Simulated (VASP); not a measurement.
# Zr in VASP: single point with PBEsol

Aim: the single point of Zr with PBEsol.

All numbers are computed with VASP 6.6.1; they aren't measurements. Logs are shortened: lines on timing, memory, paths and dates and some standing lists are left out, and cuts for length are marked.

### 1 The cell of the first run

The cell holds a wire or tube with vacuum around it, 4 atoms: a = 11.900 Å, b = 9.300 Å, c = 5.489 Å, α = 90.00°, β = 90.00°, γ = 90.00°.

### 2 Single point, PBEsol, collinear spin

The input, INCAR:

```
  PREC = Accurate
  ENCUT = 400
  EDIFF = 1E-6
  ISMEAR = 0
  SIGMA = 0.05
  LREAL = False
  LASPH = True
  NELM = 200
  ALGO = Normal
  ISIF = 2
  LWAVE = False
  LCHARG = False
  ISPIN = 2
  MAGMOM = 1.5 1.5 1.5 1.5
  LORBIT = 11
  LMAXMIX = 4
  GGA = PS
  NBANDS = 36
  GGA_COMPAT = False
```

The input, KPOINTS:

```
Automatic mesh
0
Gamma
  1 1 12
```

The input, POSCAR:

```
Zr
1.0
   11.9000000000      0.0000000000      0.0000000000
    0.0000000000      9.3000000000      0.0000000000
    0.0000000000      0.0000000000      5.4887813183
Zr
4
Direct
    0.3789239415      0.5000000000      0.0000000000
    0.3789239415      0.5000000000      0.5000000000
    0.6210760585      0.5000000000      0.0000000000
    0.6210760585      0.5000000000      0.5000000000
```

Potentials or basis: VASP PAW PBE potentials, release 64 (Zr_sv).

The run is started by

```console
$ cat potpaw_PBE.64/Zr_sv/POTCAR > POTCAR
$ mpirun -np 1 vasp_std > vasp.out
```

OUTCAR:

```text
PREC = Accurate
   ENCUT = 400
   EDIFF = 1E-6
   ISMEAR = 0
   LREAL = False
   LASPH = True
   NELM = 200
   ISIF = 2
   ISPIN = 2
   LORBIT = 11
   GGA = PS

 ion  position               nearest neighbor table
   1  0.379  0.500  0.000-   2 2.74   2 2.74   3 2.88
   2  0.379  0.500  0.500-   1 2.74   1 2.74   4 2.88
   3  0.621  0.500  0.000-   4 2.74   4 2.74   1 2.88
   4  0.621  0.500  0.500-   3 2.74   3 2.74   2 2.88

  LATTYP: Found a simple orthorhombic cell.
 ALAT       =     5.4887813183
 B/A-ratio  =     1.6943651898
 C/A-ratio  =     2.1680586837

  Lattice vectors:

 A1 = (   0.0000000000,   0.0000000000,  -5.4887813183)
 A2 = (   0.0000000000,   9.3000000000,   0.0000000000)
 A3 = (  11.9000000000,   0.0000000000,   0.0000000000)

Analysis of symmetry for initial positions (statically):
=====================================================================
 Subroutine PRICEL returns following result:

  LATTYP: Found a simple orthorhombic cell.
 ALAT       =     2.7443906592
 B/A-ratio  =     3.3887303795
 C/A-ratio  =     4.3361173674
[... 12 lines left out ...]
 Subroutine GETGRP returns: Found  8 space group operations
 (whereof  8 operations were pure point group operations)
 out of a pool of  8 trial point group operations.

The static configuration has the point symmetry D_2h.

Analysis of symmetry for dynamics (positions and initial velocities):
=====================================================================
 Subroutine PRICEL returns following result:

  LATTYP: Found a simple orthorhombic cell.
 ALAT       =     2.7443906592
 B/A-ratio  =     3.3887303795
 C/A-ratio  =     4.3361173674
[... 12 lines left out ...]
 Subroutine GETGRP returns: Found  8 space group operations
 (whereof  8 operations were pure point group operations)
 out of a pool of  8 trial point group operations.

The dynamic configuration has the point symmetry D_2h.

Analysis of structural, dynamic, and magnetic symmetry:
=====================================================================
 Subroutine PRICEL returns following result:

  LATTYP: Found a simple orthorhombic cell.
 ALAT       =     2.7443906592
 B/A-ratio  =     3.3887303795
 C/A-ratio  =     4.3361173674
[... 12 lines left out ...]
 Subroutine GETGRP returns: Found  8 space group operations
 (whereof  8 operations were pure point group operations)
 out of a pool of  8 trial point group operations.

The overall configuration has the point symmetry D_2h.

 Subroutine INISYM returns: Found  8 space group operations
 (whereof  8 operations are pure point group operations),
 and found     2 'primitive' translations

----------------------------------------------------------------------------------------

                                     Primitive cell

  volume of cell :     303.7217

  direct lattice vectors                    reciprocal lattice vectors
     0.000000000  0.000000000 -2.744390659     0.000000000  0.000000000 -0.364379611
     0.000000000  9.300000000  0.000000000     0.000000000  0.107526882  0.000000000
    11.900000000  0.000000000  0.000000000     0.084033613  0.000000000  0.000000000

  length of vectors
     2.744390659  9.300000000 11.900000000     0.364379611  0.107526882  0.084033613

  position of ions in fractional coordinates (direct lattice)
     0.000000000  0.500000000  0.378923941
     0.000000000  0.500000000  0.621076059

  ion indices of the primitive-cell ions
   primitive index   ion index
                 1           1
                 2           3

----------------------------------------------------------------------------------------

 KPOINTS: Automatic mesh

Automatic generation of k-mesh.
 Grid dimensions read from file:
 generate k-points for:    1    1   12

 Generating k-lattice:

  Cartesian coordinates                     Fractional coordinates (reciprocal lattice)
     0.084033613  0.000000000  0.000000000     1.000000000  0.000000000  0.000000000
     0.000000000  0.107526882  0.000000000     0.000000000  1.000000000  0.000000000
     0.000000000  0.000000000  0.015182484     0.000000000  0.000000000  0.083333333

  Length of vectors
     0.084033613  0.107526882  0.015182484

  Shift w.r.t. Gamma in fractional coordinates (k-lattice)
     0.000000000  0.000000000  0.000000000

 Subroutine IBZKPT returns following result:
 ===========================================

 Found      7 irreducible k-points:

 Following reciprocal coordinates:
            Coordinates               Weight
  0.000000  0.000000  0.000000      1.000000
  0.000000  0.000000  0.083333      2.000000
  0.000000  0.000000  0.166667      2.000000
  0.000000  0.000000  0.250000      2.000000
  0.000000  0.000000  0.333333      2.000000
  0.000000  0.000000  0.416667      2.000000
  0.000000  0.000000  0.500000      1.000000
   k-points           NKPTS =      7   k-points in BZ     NKDIM =      7   number of bands    NBANDS=     36
   number of dos      NEDOS =    301   number of ions     NIONS =      4
   total plane-waves  NPLWV = 184320
   dimension x,y,z NGX =    80 NGY =   64 NGZ =   36
   dimension x,y,z NGXF=   160 NGYF=  128 NGZF=   72
   ions per type =               4
   NGX,Y,Z   is equivalent  to a cutoff of  11.18, 11.44, 10.90 a.u.
   NGXF,Y,Z  is equivalent  to a cutoff of  22.35, 22.88, 21.81 a.u.
 SYSTEM =  unknown system
   PREC   = accura    normal or accurate (medium, high low for compatibility)
   ISTART =      0    job   : 0-new  1-cont  2-samecut
   ICHARG =      2    charge: 1-file 2-atom 10-const
   ISPIN  =      2    spin polarized calculation?
   LNONCOLLINEAR =      F non collinear calculations
   LSORBIT =      F    spin-orbit coupling
   LASPH  =      T    aspherical Exc in radial PAW
   ENCUT  =  400.0 eV  29.40 Ry    5.42 a.u.  19.41 15.17  8.95*2*pi/ulx,y,z
   NELM   =    200;   NELMIN=  2; NELMDL= -5     # of ELM steps
   EDIFF  = 0.1E-05   stopping-criterion for ELM
   LREAL  =      F    real-space projection
   EDIFFG = 0.1E-04   stopping-criterion for IOM
   NSW    =      0    number of steps for IOM
   IBRION =     -1    ionic relax: 0-MD 1-quasi-New 2-CG
   NFREE  =      0    steps in history (QN), initial steepest desc. (CG)
   ISIF   =      2    stress and relaxation
   ISYM   =      2    0-nonsym 1-usesym 2-fastsym
   POTIM  = 0.5000    time-step for ionic-motion
   TEBEG  =    0.0;   TEEND  =   0.0 temperature during run
   PSTRESS=    0.0 pullay stress
   NELECT =      48.0000    total number of electrons
   NUPDOWN=      -1.0000    fix difference up-down
   EMIN   =  10.00;   EMAX   =-10.00  energy-range for DOS
   EFERMI =   0.00;   METHOD = LEGACY
   ISMEAR =     0;   SIGMA  =   0.05  broadening in eV -4-tet -1-fermi 0-gaus
   EFERMI_NEDOS =   21; number of points for ismear=-14 and -15
   IALGO  =     38    algorithm
   IMIX   =      4    mixing-type and parameters
     AMIX     =   0.40;   BMIX     =  1.00
     AMIX_MAG =   1.60;   BMIX_MAG =  1.00
  volume/ion in A,a.u.               =     151.86      1024.81
  Fermi-wavevector in a.u.,A,eV,Ry     =   0.702511  1.327554  6.714776  0.493522
  Thomas-Fermi vector in A             =   1.787230
   LORBIT       =     11    0 simple, 1 ext, 2 COOP (PROOUT), +10 PAW based schemes
   GGA     = PS    functional components
   LHFCALC =     F    Hartree Fock is set to
   AEXX    =    0.0000 exact exchange contribution
   IVDW    =     0    specifies the selected vdW correction
   LEPSILON=     F    determine dielectric tensor
   LRPA    =     F    only Hartree local field effects (RPA)
 spin polarized calculation
 Gauss-broadening in eV      SIGMA  =   0.05
  energy-cutoff  :      400.00
  volume of cell :      607.44
 maximum number of plane-waves:     11058
 NGX is ok and might be reduce to    80
   NGX = 39   NGY = 31   NGZ = 17

 number of electron      48.0000001 magnetization       3.8941911

 Free energy of the ion-electron system (eV)
  ---------------------------------------------------
  ext. energy  EPLUGINS =         0.00000000
  ---------------------------------------------------
  free energy    TOTEN  =       -23.26068730 eV

  energy without entropy =      -23.25337756  energy(sigma->0) =      -23.25703243

 E-fermi :  -1.5082     XC(G=0):  -3.2671

 val. band max:       -1.5466217566   @ k =   0.0000   0.0000   0.2500
 cond. band min:      -1.4917695324   @ k =   0.0000   0.0000   0.0833
 fundamental gap:      0.0548522242
 Fermi energy:        -1.5081795557

 spin component 1

 k-point     1 :       0.0000    0.0000    0.0000
  band No.  band energies     occupation
      1     -50.6737      1.00000
      2     -50.5953      1.00000
      3     -50.4208      1.00000
      4     -50.3458      1.00000
      5     -29.3997      1.00000
      6     -29.3072      1.00000
[... 262 lines left out ...]
     35       0.2081      0.00000
     36       0.2081      0.00000
 Fermi energy:        -1.5081795557

 spin component 2

 k-point     1 :       0.0000    0.0000    0.0000
  band No.  band energies     occupation
      1     -50.3918      1.00000
      2     -50.3164      1.00000
      3     -50.1411      1.00000
      4     -50.0692      1.00000
      5     -29.0736      1.00000
      6     -28.9820      1.00000
[... 262 lines left out ...]
     35       0.6663      0.00000
     36       0.6663      0.00000

------------------------ aborting loop because EDIFF is reached ----------------------------------------

  FORCE on cell =-STRESS in cart. coord.  units (eV):
  Direction    XX          YY          ZZ          XY          YZ          ZX
  --------------------------------------------------------------------------------------
  -------------------------------------------------------------------------------------
  Total       -2.4575018     -0.2838444     -6.5939563      0.0000000     -0.0000000      0.0000000
  in kB       -6.4818443     -0.7486607    -17.3920513      0.0000000     -0.0000000      0.0000000
  external PRESSURE =      -8.2075188 kB  Pullay stress =       0.0000000 kB

 VOLUME and BASIS-vectors are now :
 -----------------------------------------------------------------------------
  energy-cutoff  :      400.00
  volume of cell :      607.44
      direct lattice vectors                 reciprocal lattice vectors
    11.900000000  0.000000000  0.000000000     0.084033613  0.000000000  0.000000000
     0.000000000  9.300000000  0.000000000     0.000000000  0.107526882  0.000000000
     0.000000000  0.000000000  5.488781318     0.000000000  0.000000000  0.182189805

 POSITION                                       TOTAL-FORCE (eV/Angst)
 -----------------------------------------------------------------------------------
      4.50919      4.65000      0.00000         0.414823      0.000000      0.000000
      4.50919      4.65000      2.74439         0.414823      0.000000      0.000000
      7.39081      4.65000      0.00000        -0.414823     -0.000000     -0.000000
      7.39081      4.65000      2.74439        -0.414823     -0.000000     -0.000000
 -----------------------------------------------------------------------------------
    total drift:                               -0.000000      0.000000      0.000000

  FREE ENERGIE OF THE ION-ELECTRON SYSTEM (eV)
  ---------------------------------------------------
  free  energy   TOTEN  =       -23.2606873049 eV

  energy  without entropy=      -23.2533775645  energy(sigma->0) =      -23.25703243

 total charge

# of ion       s       p       d       tot
------------------------------------------
    1        2.234   5.892   1.819   9.944
    2        2.234   5.892   1.819   9.944
    3        2.234   5.892   1.819   9.944
    4        2.234   5.892   1.819   9.944
--------------------------------------------------
tot          8.935  23.568   7.274  39.776

 magnetization (x)

# of ion       s       p       d       tot
------------------------------------------
    1        0.043   0.010   0.431   0.485
    2        0.043   0.010   0.431   0.485
    3        0.043   0.010   0.431   0.485
    4        0.043   0.010   0.431   0.485
--------------------------------------------------
tot          0.172   0.042   1.724   1.939
```

Wall time 6.4 min (1 thread of Oxide Virtual Turin-like, shared host); peak memory 0.61 GiB.

What came out:

| Quantity | Value |
| --- | --- |
| Free energy | -23.2607 eV |
| Largest force | 0.415 eV/Å |
| Net moment | 3.89 μB per cell |
| Site moments | Zr +0.48 μB |
| Valence electrons inside the program's atomic spheres | Zr 9.94 |

Forces on the atoms (eV/Å):
```
Zr   0.415  0.000  0.000
Zr   0.415  0.000  0.000
Zr  -0.415  0.000  0.000
Zr  -0.415  0.000  0.000
```

Caveat: the PAW data sets were made with another functional, which shifts forces and pressure a little.
